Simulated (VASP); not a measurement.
Runs of VASP 6.6.1 on CsCaH3. The structure is that of space group P4/mmm (No. 123), or close to it. The cells are those of the table. 

```csv
cell,gap on the mesh (eV),pressure (GPa)
"a = 4.349, b = 4.349, c = 5.218 Å, 5 atoms",2.41,-1.4
"a = 4.477, b = 4.477, c = 4.924 Å, 5 atoms",2.61,-2.1
"a = 4.751, b = 4.751, c = 4.371 Å, 5 atoms",2.70,-2.1
"a = 4.234, b = 4.234, c = 5.504 Å, 5 atoms",(b),-0.3
"a = 5.020, b = 5.020, c = 3.916 Å, 5 atoms",(c),-0.5
"a = 4.037, b = 4.037, c = 6.055 Å, 5 atoms",1.82,(a)
"a = 5.187, b = 5.187, c = 3.667 Å, 5 atoms",(d),1.4
```

Alike in all rows: task single point; level LDA; potentials or basis VASP PAW LDA potentials, release 64 (Cs_sv, Ca_sv, H); no spin polarisation; k mesh 6 × 6 × 6; cutoff (eV) 520; smearing gaussian 0.05 eV.

**Question.** Estimate the missing entries.

**Answer.** (a) 2.4; (b) 2.20; (c) 2.54; (d) 2.44.

Caveats: spin-orbit coupling is left out, which moves the levels of the heavy elements; the stress differs along the axes, from -5 to 1 GPa (at least some runs); the stress differs along the axes, from -6 to 2 GPa (at least some runs); the stress differs along the axes, from -4 to 7 GPa (at least some runs); the stress differs along the axes, from -6 to 7 GPa (at least some runs); the stress differs along the axes, from -5 to 14 GPa (at least some runs).

A k mesh can miss the band edges, and the runs leave out spin-orbit coupling on Cs.

Run times: 7 timed runs behind this (LDA single point; inputs of 5 atoms) took 20 s to 1.8 min of wall time each (median 46 s), on one MPI rank of various Intel Xeon processors. Launch command: `mpirun -np 1 vasp_std > vasp.out`. The hosts were shared, so the times are rough.
